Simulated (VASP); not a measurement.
Runs of VASP 6.6.1 on SrTiO3. The structure is that of space group Pm-3m (No. 221), or close to it. The cells are those of the table. 

```tsv
task	potentials or basis	cell	cutoff (eV)	gap on the mesh (eV)	pressure (GPa)
single point	VASP PAW PBE potentials, release 64 (Sr_sv, Ti_sv, O)	a = 3.918, b = 3.918, c = 4.035 Å, 5 atoms	520	2.70	-2.1
single point	VASP PAW PBE potentials, release 64 (Sr_sv, Ti_sv, O)	a = 3.918, b = 3.918, c = 4.094 Å, 5 atoms	520	(a)	-4.2
relaxation of cell and atoms	VASP PAW PBE potentials, release 64 (Sr_sv, Ti_sv, O)	relaxed from a = 3.913 Å, 5 atoms	600	(b)	0.0
single point	VASP PAW PBE potentials, release 64 (Sr_sv, Ti_sv, O)	a = 3.918, b = 3.918, c = 3.976 Å, 5 atoms	520	2.77	(c)
single point	VASP PAW PBE potentials, release 64 (Sr_sv, Ti_sv, O_h)	a = 3.829 Å, 5 atoms	1480	3.03	18.8
```

Alike in all rows: level r2SCAN+U; no spin polarisation; Ti d U = 4.0 eV; k mesh 6 × 6 × 6; smearing gaussian 0.02 eV.

Problem. Estimate the missing entries.

Solution. (a) 2.64; (b) 2.80; (c) 0.4.

Caveats: the PAW data sets were made with another functional, which shifts forces and pressure a little; the stress differs along the axes, from -7 to 0 GPa (at least some runs); the stress differs along the axes, from -10 to -1 GPa (at least some runs); the cell stands under pressure (at least some runs).

A k mesh can miss the band edges, and the runs leave out spin-orbit coupling on Sr.

Wall times with 5 atoms in the input: r2SCAN+U cell relaxation, 3.1 min; r2SCAN+U single point (4 runs), 3.2 to 5.6 min each. They ran on one MPI rank of AMD EPYC 9R45 (Zen 5) or Intel Xeon Platinum 8488C (Sapphire Rapids). Launch command: `mpirun -np 1 vasp_std > vasp.out`. Each time covers all that its run computed. The hosts were shared, so the times are rough.
